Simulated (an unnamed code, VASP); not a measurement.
CdI2 in VASP and in the unnamed code

File INCAR:

```
PREC = Accurate
ENCUT = 500
EDIFF = 1E-6
ISMEAR = 0
SIGMA = 0.05
LREAL = False
LASPH = True
NELM = 120
ALGO = Normal
ISIF = 2
LWAVE = False
LCHARG = True
GGA = PS
LELF = True
LVHAR = True
NBANDS = 35
GGA_COMPAT = False
```

KPOINTS

```
regular mesh
0
Gamma
  7 7 2
```

Contents of POSCAR:

```
CdI2
1.0
   -4.2214347067      0.0000000000      0.0000000000
   -2.1107173534     -3.6558696964      0.0000000000
    0.0000000000      0.0000000000     13.6477823597
Cd I
2 4
Direct
    0.0000000000      1.0000000000      0.2554953983
    0.0000000000      1.0000000000      0.7664861949
    0.3333333333      0.3333333333      0.8913119193
    0.3333333333      0.3333333333      0.3803211227
    0.6666666667      0.6666666667      0.1306696739
    0.6666666667      0.6666666667      0.6416604705
```

Input for the unnamed code:

```yaml
crystal:
  lattice:
    - [-4.2214347067, 0.0, 0.0]
    - [-2.1107173534, -3.6558696964, 0.0]
    - [0.0, 0.0, 13.6477823597]
  atoms:
    - { symbol: Cd, position: [0.0, 1.0, 0.2554953983] }
    - { symbol: Cd, position: [0.0, 1.0, 0.7664861949] }
    - { symbol: I, position: [0.3333333333, 0.3333333333, 0.8913119193] }
    - { symbol: I, position: [0.3333333333, 0.3333333333, 0.3803211227] }
    - { symbol: I, position: [0.6666666667, 0.6666666667, 0.1306696739] }
    - { symbol: I, position: [0.6666666667, 0.6666666667, 0.6416604705] }
basis:
  ecutwfc: 420
kpoints:
  mp_grid: { grid: [7, 7, 2] }
hamiltonian:
  xc: pbesol
scf:
  occupations: { method: gaussian, width: 0.05 }
output:
  forces: true
  stress: true
  eigenvalues: true
```

Alike in both runs: task single point; functional PBEsol; k mesh 7 × 7 × 2; occupations gaussian, width 0.05 eV; no spin polarisation.

|  | VASP | unnamed code |
| --- | --- | --- |
| version | VASP 6.6.1 | unnamed code |
| potentials or method | VASP PAW PBE potentials, release 64 (Cd, I) | scalar-relativistic, plane waves, PAW |
| plane-wave cutoff (eV) | 500 | 420 |
| valence electrons in the cell | 52 | 108 |

|  | VASP | unnamed code | unnamed code less VASP |
| --- | --- | --- | --- |
| gap on the k mesh at the Fermi level (eV) | 2.34 | 2.34 | +0.009 |
| least direct gap on the mesh (eV) | 2.42 | 2.42 | +0.009 |
| pressure (GPa) | 0.3 | 0.1 | -0.15 |
| traceless stress, the component that is largest in VASP (GPa) | 0.09 | 0.10 | +0.011 |
| rms of the force components (eV/Å) | 0.016 | 0.022 | +0.0060 |

VASP's potentials were made for PBE, not for PBEsol. Atom by atom the forces differ by 0.013 eV/Å (rms over components). VASP's potentials hold 52 valence electrons a cell and the unnamed code's 108, so a difference there can come from the potentials and not from the codes.

Neither program's run includes spin-orbit coupling.

Run times:

|  | VASP | unnamed code |
| --- | --- | --- |
| wall time | not given | 4.1 s |
| run on | 1 core | 2 threads |
| processor | Intel Xeon 8259CL | Intel Xeon at 2.8 GHz (Skylake/Cascade Lake) |
| launch command | `mpirun -np 1 vasp_std > vasp.out` | `dft run input.yaml --threads 2 --pin off --max-ram 5120MiB --backend cpu --events-out ev --progress --plain --runs-dir out` |

Each time is that of a single run on a shared host, so it is rough. A time includes anything else that the run computed. The unnamed code was a development build. These times show the scale of the cost.
